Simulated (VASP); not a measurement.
# Si (a cell with a defect) in VASP: notebook

Runs on Si (a cell with a defect). Level: LDA. Tasks: single point.

All numbers are computed with VASP 6.6.1; they aren't measurements. Logs are shortened: lines on timing, memory, paths and dates and some standing lists are left out, and cuts for length are marked.

### Step 1. The cell of the first run

The cell holds a defect, 17 atoms: a = 7.679 Å, b = 7.679 Å, c = 7.679 Å, α = 60.00°, β = 60.00°, γ = 60.00°.

### Step 2. Single point, LDA

INCAR reads:

```
SYSTEM = Si
PREC     = Accurate       ! precision mode
ENCUT    = 400            ! plane-wave cutoff, eV
EDIFF    = 1E-6           ! SCF threshold, eV
ISMEAR   = -1             ! smearing method
SIGMA    = 0.02           ! smearing width, eV
LREAL    = .FALSE.        ! projectors in reciprocal space
LASPH    = .TRUE.         ! aspherical terms in the spheres
NELM     = 120            ! most SCF steps
ALGO     = Normal         ! electronic algorithm
ISIF     = 2              ! what is computed and relaxed
LWAVE    = .FALSE.        ! write WAVECAR
LCHARG   = .FALSE.        ! write CHGCAR
GGA      = CA             ! functional
NBANDS   = 48             ! bands
GGA_COMPAT= .FALSE.
```

KPOINTS reads:

```
Automatic mesh
0
G
  2 2 2
  0 0 0
```

POSCAR reads:

```
Si
1.0
    0.0000000000      5.4300000000      5.4300000000
    5.4300000000      0.0000000000      5.4300000000
    5.4300000000      5.4300000000      0.0000000000
Si
17
Direct
    0.5519060773     -0.2609116022     -0.1427163904
    0.0931583794      0.4483701657     -0.1928453039
    0.1353775322     -0.1572191529      0.4478268877
    0.4210128913      0.5015469613      0.2432780847
    0.0175138122      0.7000736648      0.2900552486
    0.4511141805      0.3355709024      0.5942817680
   -0.0848158379      0.8260128913      0.8364180479
   -0.5442357274      0.6518047882      1.6567587477
    0.2219429098      0.0482596685     -0.2530478821
    0.7106261510     -0.0078637201     -0.3738121547
    0.5400092081      0.0387384899      0.3868968692
    0.9505156538      0.0843278085      0.1587661142
    0.4468968692      0.2554972376      0.0583701657
    0.7801289134      0.2149355433     -0.1334254144
   -0.0980202578      0.4810773481      0.6376151013
    0.2011049724      0.6226887661      0.9932965009
    0.4636003683      0.9588305709      0.0442817680
```

Potentials or basis: VASP PAW LDA potentials, release 64 (Si).

Launch:

```bash
cat potpaw_LDA.64/Si/POTCAR > POTCAR
mpirun -np 1 vasp_std > vasp.out
```

OUTCAR:

```text
SYSTEM = Si
   PREC = Accurate
   ENCUT = 400
   EDIFF = 1E-6
   ISMEAR = -1
   LREAL = .FALSE.
   LASPH = .TRUE.
   NELM = 120
   ISIF = 2
   GGA = CA

 ion  position               nearest neighbor table
   1  0.552  0.739  0.857-  10 2.27  17 2.38   8 2.46   4 2.56   9 2.63  15 2.73  16 2.79   7 3.09

   2  0.093  0.448  0.807-  15 2.26   6 2.35   7 2.59   9 2.93   3 2.94  16 2.95  12 2.98
   3  0.135  0.843  0.448-   7 2.56  12 2.60   5 2.63  10 2.68  17 2.90   2 2.94   8 2.96   4 3.01

   4  0.421  0.502  0.243-   6 2.42   1 2.56   5 2.60  16 2.70  13 2.77  11 2.92   3 3.01
   5  0.018  0.700  0.290-  16 2.20  15 2.32  12 2.45   4 2.60   3 2.63
   6  0.451  0.336  0.594-   2 2.35  10 2.36   4 2.42   8 2.72   9 2.93  11 3.03
   7  0.915  0.826  0.836-  10 2.27  16 2.46   3 2.56   2 2.59  14 2.72  17 2.86   1 3.09
   8  0.456  0.652  0.657-  16 2.31   1 2.46   6 2.72  11 2.82   9 2.89  15 2.95   3 2.96  13 3.06

   9  0.222  0.048  0.747-  11 2.62   1 2.63  14 2.78  12 2.85  16 2.88   8 2.89   2 2.93   6 2.93
                            15 2.98
  10  0.711  0.992  0.626-   1 2.27   7 2.27   6 2.36  11 2.55   3 2.68  17 2.75  12 2.99
  11  0.540  0.039  0.387-  13 2.46  10 2.55   9 2.62   8 2.82  12 2.85   4 2.92   6 3.03
  12  0.951  0.084  0.159-   5 2.45   3 2.60  14 2.67  11 2.85   9 2.85   2 2.98  10 2.99
  13  0.447  0.255  0.058-  14 2.17  17 2.27  16 2.44  11 2.46   4 2.77   8 3.06
  14  0.780  0.215  0.867-  13 2.17  15 2.19  12 2.67   7 2.72   9 2.78
  15  0.902  0.481  0.638-  14 2.19   2 2.26   5 2.32   1 2.73   8 2.95   9 2.98
  16  0.201  0.623  0.993-   5 2.20   8 2.31  13 2.44   7 2.46   4 2.70   1 2.79   9 2.88   2 2.95

  17  0.464  0.959  0.044-  13 2.27   1 2.38  10 2.75   7 2.86   3 2.90

  LATTYP: Found a face centered cubic cell.
 ALAT       =    10.8600000000

  Lattice vectors:

 A1 = (   0.0000000000,   5.4300000000,   5.4300000000)
 A2 = (   5.4300000000,   0.0000000000,   5.4300000000)
 A3 = (   5.4300000000,   5.4300000000,   0.0000000000)

Analysis of symmetry for initial positions (statically):
=====================================================================
 Subroutine PRICEL returns:
 Original cell was already a primitive cell.

 Routine SETGRP: Setting up the symmetry group for a
 face centered cubic supercell.

 Subroutine GETGRP returns: Found  1 space group operations
 (whereof  1 operations were pure point group operations)
 out of a pool of 48 trial point group operations.

The static configuration has the point symmetry C_1 .

Analysis of symmetry for dynamics (positions and initial velocities):
=====================================================================
 Subroutine PRICEL returns:
 Original cell was already a primitive cell.

 Routine SETGRP: Setting up the symmetry group for a
 face centered cubic supercell.

 Subroutine GETGRP returns: Found  1 space group operations
 (whereof  1 operations were pure point group operations)
 out of a pool of 48 trial point group operations.

The dynamic configuration has the point symmetry C_1 .

 Subroutine INISYM returns: Found  1 space group operations
 (whereof  1 operations are pure point group operations),
 and found     1 'primitive' translations

----------------------------------------------------------------------------------------

                                     Primitive cell

  volume of cell :     320.2060

  direct lattice vectors                    reciprocal lattice vectors
     0.000000000  5.430000000  5.430000000    -0.092081031  0.092081031  0.092081031
     5.430000000  0.000000000  5.430000000     0.092081031 -0.092081031  0.092081031
     5.430000000  5.430000000  0.000000000     0.092081031  0.092081031 -0.092081031

  length of vectors
     7.679179644  7.679179644  7.679179644     0.159489025  0.159489025  0.159489025

  position of ions in fractional coordinates (direct lattice)
     0.551906077  0.739088398  0.857283610
     0.093158379  0.448370166  0.807154696
     0.135377532  0.842780847  0.447826888
     0.421012891  0.501546961  0.243278085
     0.017513812  0.700073665  0.290055249
     0.451114180  0.335570902  0.594281768
[... 9 lines left out ...]
     0.201104972  0.622688766  0.993296501
     0.463600368  0.958830571  0.044281768

  ion indices of the primitive-cell ions
   primitive index   ion index
                 1           1
                 2           2
                 3           3
                 4           4
                 5           5
                 6           6
[... 9 lines left out ...]
                16          16
                17          17

----------------------------------------------------------------------------------------

 KPOINTS: Automatic mesh

Automatic generation of k-mesh.
 Grid dimensions read from file:
 generate k-points for:    2    2    2

 Generating k-lattice:

  Cartesian coordinates                     Fractional coordinates (reciprocal lattice)
    -0.046040516  0.046040516  0.046040516     0.500000000  0.000000000  0.000000000
     0.046040516 -0.046040516  0.046040516     0.000000000  0.500000000  0.000000000
     0.046040516  0.046040516 -0.046040516     0.000000000  0.000000000  0.500000000

  Length of vectors
     0.079744512  0.079744512  0.079744512

  Shift w.r.t. Gamma in fractional coordinates (k-lattice)
     0.000000000  0.000000000  0.000000000

 Subroutine IBZKPT returns following result:
 ===========================================

 Found      8 irreducible k-points:

 Following reciprocal coordinates:
            Coordinates               Weight
  0.000000  0.000000  0.000000      1.000000
  0.500000  0.000000  0.000000      1.000000
  0.000000  0.500000  0.000000      1.000000
  0.000000  0.000000  0.500000      1.000000
  0.500000  0.500000  0.500000      1.000000
  0.500000  0.500000  0.000000      1.000000
  0.000000  0.500000  0.500000      1.000000
  0.500000  0.000000  0.500000      1.000000
   k-points           NKPTS =      8   k-points in BZ     NKDIM =      8   number of bands    NBANDS=     48
   number of dos      NEDOS =    301   number of ions     NIONS =     17
   total plane-waves  NPLWV = 125000
   dimension x,y,z NGX =    50 NGY =   50 NGZ =   50
   dimension x,y,z NGXF=   100 NGYF=  100 NGZF=  100
   ions per type =              17
   NGX,Y,Z   is equivalent  to a cutoff of  10.82, 10.82, 10.82 a.u.
   NGXF,Y,Z  is equivalent  to a cutoff of  21.65, 21.65, 21.65 a.u.
 SYSTEM =  Si
   PREC   = accura    normal or accurate (medium, high low for compatibility)
   ISTART =      0    job   : 0-new  1-cont  2-samecut
   ICHARG =      2    charge: 1-file 2-atom 10-const
   ISPIN  =      1    spin polarized calculation?
   LNONCOLLINEAR =      F non collinear calculations
   LSORBIT =      F    spin-orbit coupling
   LASPH  =      T    aspherical Exc in radial PAW
   ENCUT  =  400.0 eV  29.40 Ry    5.42 a.u.  12.52 12.52 12.52*2*pi/ulx,y,z
   NELM   =    120;   NELMIN=  2; NELMDL= -5     # of ELM steps
   EDIFF  = 0.1E-05   stopping-criterion for ELM
   LREAL  =      F    real-space projection
   EDIFFG = 0.1E-04   stopping-criterion for IOM
   NSW    =      0    number of steps for IOM
   IBRION =     -1    ionic relax: 0-MD 1-quasi-New 2-CG
   NFREE  =      0    steps in history (QN), initial steepest desc. (CG)
   ISIF   =      2    stress and relaxation
   ISYM   =      2    0-nonsym 1-usesym 2-fastsym
   POTIM  = 0.5000    time-step for ionic-motion
   TEBEG  =    0.0;   TEEND  =   0.0 temperature during run
   PSTRESS=    0.0 pullay stress
   NELECT =      68.0000    total number of electrons
   NUPDOWN=      -1.0000    fix difference up-down
   EMIN   =  10.00;   EMAX   =-10.00  energy-range for DOS
   EFERMI =   0.00;   METHOD = LEGACY
   ISMEAR =    -1;   SIGMA  =   0.02  broadening in eV -4-tet -1-fermi 0-gaus
   EFERMI_NEDOS =   21; number of points for ismear=-14 and -15
   IALGO  =     38    algorithm
   IMIX   =      4    mixing-type and parameters
     AMIX     =   0.40;   BMIX     =  1.00
     AMIX_MAG =   1.60;   BMIX_MAG =  1.00
  volume/ion in A,a.u.               =      18.84       127.11
  Fermi-wavevector in a.u.,A,eV,Ry     =   0.976715  1.845724 12.979587  0.953973
  Thomas-Fermi vector in A             =   2.107356
   LORBIT       =      0    0 simple, 1 ext, 2 COOP (PROOUT), +10 PAW based schemes
   GGA     = CA    functional components
   LHFCALC =     F    Hartree Fock is set to
   AEXX    =    0.0000 exact exchange contribution
   IVDW    =     0    specifies the selected vdW correction
   LEPSILON=     F    determine dielectric tensor
   LRPA    =     F    only Hartree local field effects (RPA)
 non-spin polarized calculation
  energy-cutoff  :      400.00
  volume of cell :      320.21
 maximum number of plane-waves:      5817
   NGX = 25   NGY = 25   NGZ = 25

 number of electron      68.0000000 magnetization

 Free energy of the ion-electron system (eV)
  ---------------------------------------------------
  ext. energy  EPLUGINS =         0.00000000
  ---------------------------------------------------
  free energy    TOTEN  =       -91.37411177 eV

  energy without entropy =      -91.35764856  energy(sigma->0) =      -91.36588017

 E-fermi :   6.5019     XC(G=0):  -9.9066

 val. band max:        6.4875741822   @ k =   0.0000   0.5000   0.5000
 cond. band min:       6.5346885836   @ k =   0.0000   0.0000   0.5000
 fundamental gap:      0.0471144014
 Fermi energy:         6.5018936960

 k-point     1 :       0.0000    0.0000    0.0000
  band No.  band energies     occupation
      1      -6.5038      2.00000
      2      -4.0737      2.00000
      3      -3.6854      2.00000
      4      -3.5215      2.00000
      5      -3.1742      2.00000
      6      -3.0617      2.00000
[... 38 lines left out ...]
     45       8.3386      0.00000
     46       8.6009      0.00000

 k-point     2 :       0.5000    0.0000    0.0000
  band No.  band energies     occupation
      1      -5.9188      2.00000
      2      -5.4681      2.00000
      3      -4.1062      2.00000
      4      -3.6325      2.00000
      5      -3.4473      2.00000
      6      -2.6610      2.00000
[... 286 lines left out ...]
 k-point     8 :       0.5000    0.0000    0.5000
  band No.  band energies     occupation
      1      -5.8223      2.00000
      2      -5.0305      2.00000
      3      -4.7528      2.00000
      4      -4.2866      2.00000
      5      -3.5726      2.00000
      6      -2.9391      2.00000
[... 38 lines left out ...]
     45       9.3152      0.00000
     46       9.4375      0.00000
 [bands above 46 left out]

------------------------ aborting loop because EDIFF is reached ----------------------------------------

  FORCE on cell =-STRESS in cart. coord.  units (eV):
  Direction    XX          YY          ZZ          XY          YZ          ZX
  --------------------------------------------------------------------------------------
  -------------------------------------------------------------------------------------
  Total       -5.6845281     -3.9309891     -3.1175212      4.6092957      0.2126567     -0.3706564
  in kB      -28.4430076    -19.6690296    -15.5987756     23.0629931      1.0640456     -1.8546099
  external PRESSURE =     -21.2369376 kB  Pullay stress =       0.0000000 kB

 VOLUME and BASIS-vectors are now :
 -----------------------------------------------------------------------------
  energy-cutoff  :      400.00
  volume of cell :      320.21
      direct lattice vectors                 reciprocal lattice vectors
     0.000000000  5.430000000  5.430000000    -0.092081031  0.092081031  0.092081031
     5.430000000  0.000000000  5.430000000     0.092081031 -0.092081031  0.092081031
     5.430000000  5.430000000  0.000000000     0.092081031  0.092081031 -0.092081031

 POSITION                                       TOTAL-FORCE (eV/Angst)
 -----------------------------------------------------------------------------------
      8.66830      7.65190      7.01010        -0.568930      0.384714     -1.366811
      6.81750      4.88870      2.94050         0.364980      0.866958     -0.361491
      7.00800      3.16680      5.31140        -0.580864     -0.214945      0.074324
      4.04440      3.60710      5.00950        -0.107028     -0.348233     -0.233768
      5.37640      1.67010      3.89650         1.613910      0.686867      0.335931
      5.04910      5.67650      4.27170         0.393623      0.194508      0.370975
[... 9 lines left out ...]
      8.77480      6.48560      4.47320        -1.230868     -0.577030     -0.183504
      5.44690      2.75780      7.72380         0.155452      0.044974     -0.837800
 -----------------------------------------------------------------------------------
    total drift:                                0.000205      0.000121     -0.000123

  FREE ENERGIE OF THE ION-ELECTRON SYSTEM (eV)
  ---------------------------------------------------
  free  energy   TOTEN  =       -91.3741117723 eV

  energy  without entropy=      -91.3576485607  energy(sigma->0) =      -91.36588017
```

Wall time 2.3 min (1 thread of Intel Xeon (Emerald Rapids), shared host); peak memory 0.27 GiB.

What came out:

* Free energy: -91.3741 eV
* Pressure: -2.1 GPa
* Largest force: 2.488 eV/Å
* Band gap on the k mesh: zero (bands 34 and 35 overlap by 0.07 eV)

Forces in eV/Å, atoms in the order of the input:
```
Si  -0.569  0.385 -1.367
Si   0.365  0.867 -0.361
Si  -0.581 -0.215  0.074
Si  -0.107 -0.348 -0.234
Si   1.614  0.687  0.336
Si   0.394  0.195  0.371
Si   0.743  1.039  0.468
Si  -0.874 -0.658  0.466
Si   0.353 -0.038  0.204
Si  -0.474 -1.318  1.377
Si   0.127 -0.120 -0.300
Si  -0.268 -0.276  0.120
Si   2.187 -0.649 -0.768
Si  -1.944  1.545  0.156
Si   0.110 -0.563  0.479
Si  -1.231 -0.577 -0.184
Si   0.155  0.045 -0.838
```

Caveat: the k points lie up to 0.50 Å⁻¹ apart; the atoms stand as in a frame of molecular dynamics.

### Step 3. Single point, LDA

INCAR reads:

```
PREC     = Accurate       # precision mode
ENCUT    = 400            # plane-wave cutoff, eV
EDIFF    = 1E-6           # SCF threshold, eV
ISMEAR   = -1             # smearing method
SIGMA    = 0.02           # smearing width, eV
LREAL    = False          # projectors in reciprocal space
LASPH    = True           # aspherical terms in the spheres
NELM     = 120            # most SCF steps
ALGO     = Normal         # electronic algorithm
ISIF     = 2              # what is computed and relaxed
LWAVE    = False          # write WAVECAR
LCHARG   = False          # write CHGCAR
NBANDS   = 48             # bands
GGA_COMPAT= False
```

KPOINTS reads:

```
regular mesh
0
Gamma
  2 2 2
```

POSCAR reads:

```
Si
1.0
    0.0000000000      5.4300000000      5.4300000000
    5.4300000000      0.0000000000      5.4300000000
    5.4300000000      5.4300000000      0.0000000000
Si
17
Direct
    0.6204051565     -0.2773848987     -0.0948434622
   -0.0094475138      0.6219889503     -0.1715469613
    0.1953959484     -0.0811786372      0.2738674033
    0.4101841621      0.5553222836      0.2733149171
   -0.0151749540      0.7512891344      0.2685819521
    0.4982965009      0.2865469613      0.5620349908
   -0.3195764273      1.0124861878      1.0061141805
   -0.6635819521      0.5804511971      1.6651657459
    0.1387016575     -0.1712062615     -0.1131399632
    0.8004051565      0.1300736648     -0.6798895028
    0.5772744015     -0.2909760589      0.6122651934
    1.0302762431      0.2233701657     -0.0812707182
    0.5083977901      0.0773664825      0.3410497238
    0.7072559853      0.4111786372     -0.1730018416
    0.0940147330      0.3570534070      0.5568324125
    0.3330202578      0.4005524862      1.0800552486
    0.3519981584      1.1547974217     -0.0735635359
```

Potentials or basis: VASP PAW LDA potentials, release 64 (Si).

Launch:

```bash
cat potpaw_LDA.64/Si/POTCAR > POTCAR
mpirun -np 1 vasp_std > vasp.out
```

It took 96 s on 1 thread of Intel Xeon (Emerald Rapids), shared host; peak memory 0.27 GiB.

The run converged. Its results:

* Free energy: -91.1010 eV
* Pressure: -2.2 GPa
* Largest force: 3.679 eV/Å
* Band gap on the k mesh: zero (bands 34 and 35 overlap by 0.06 eV)

Forces in eV/Å, atoms in the order of the input:
```
Si   0.667 -0.520  0.188
Si   0.267 -0.411 -1.002
Si   0.328  0.260 -0.542
Si  -0.301 -1.593  0.145
Si   0.222  0.704 -0.479
Si  -1.201  0.348 -0.655
Si  -0.266  0.044  0.711
Si   0.088 -0.394  1.023
Si   0.464 -0.068 -0.060
Si  -1.061  0.297  0.628
Si   1.086 -2.784  2.146
Si   1.300  0.272 -1.085
Si   0.037  0.374 -0.331
Si  -1.127  2.475 -2.153
Si  -0.681 -0.827  1.104
Si   0.131  0.108  0.397
Si   0.046  1.716 -0.036
```

Stress tensor (GPa, compression positive):
```
-3.02  0.42  0.35
 0.42 -0.58 -1.36
 0.35 -1.36 -2.97
```

Levels at points of the mesh, in eV from the Fermi level:
```tsv
k point	band 32	band 33	band 34	band 35	band 36	band 37
(0.00, 0.00, 0.00)	-0.30	-0.24	0.00	0.20	0.28	0.35
(0.50, 0.00, 0.00)	-0.86	-0.21	-0.09	0.32	0.70	0.99
(0.00, 0.50, 0.00)	-0.60	-0.16	-0.05	0.60	1.05	1.16
(0.00, 0.00, 0.50)	-0.75	-0.51	-0.06	0.34	0.55	0.90
(0.50, 0.50, 0.50)	-0.82	-0.47	-0.24	0.49	0.68	0.76
(0.50, 0.50, 0.00)	-0.67	-0.55	-0.09	-0.02	0.23	0.76
(0.00, 0.50, 0.50)	-0.91	-0.26	0.03	0.21	0.68	1.13
(0.50, 0.00, 0.50)	-0.70	-0.67	-0.25	-0.02	0.34	1.01
```

Caveat: the k points lie up to 0.50 Å⁻¹ apart; the atoms stand as in a frame of molecular dynamics.

The gap in the log of VASP goes by the Fermi energy; the results here count the filled bands.